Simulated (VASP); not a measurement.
Set up this calculation in VASP 6.6.1, as the native input.

```yaml
Task: single point
Functional: PBEsol
Potentials_or_basis: VASP PAW PBE potentials, release 64 (Zn)
Cutoff: 500 eV
k_mesh: 22 × 22 × 22
Occupations: methfessel-paxton, width 0.05 eV
Spin: no spin polarisation
Dipole_correction: no
Further_INCAR_settings: ALGO = Normal; EDIFF = 1e-06; NBANDS = 12
```

The structure of Zn lies in POSCAR:

```
Zn
1.0
   -1.5531870578      1.5531870578      1.5531870578
    1.5531870578     -1.5531870578      1.5531870578
    1.5531870578      1.5531870578     -1.5531870578
Zn
1
Direct
    0.0000000000      0.0000000000      0.0000000000
```

This isn't the form of Zn at room conditions, which is hcp.

These files were run (other wordings do the same):

INCAR

```
  PREC = Accurate
  ENCUT = 500
  EDIFF = 1E-6
  ISMEAR = 1
  SIGMA = 0.05
  LREAL = F
  LASPH = T
  NELM = 120
  ALGO = Normal
  ISIF = 2
  LWAVE = F
  LCHARG = F
  GGA = PS
  NBANDS = 12
  GGA_COMPAT = F
```

KPOINTS

```
Automatic mesh
0
Gamma
  22 22 22
```

Potentials or basis: VASP PAW PBE potentials, release 64 (Zn).

Command:

```bash
$ cat potpaw_PBE.64/Zn/POTCAR > POTCAR
$ mpirun -np 1 vasp_std > vasp.out
```

Results of the run:

```yaml
Pressure: -2.8 GPa
Band_gap_on_the_k_mesh: zero (bands 6 and 7 overlap by 5.16 eV)
```

Caveat: the PAW data sets were made with another functional, which shifts forces and pressure a little.

Run time: 45 s on 1 thread of Intel Xeon 8481C, on a shared host, peak memory 0.17 GiB.
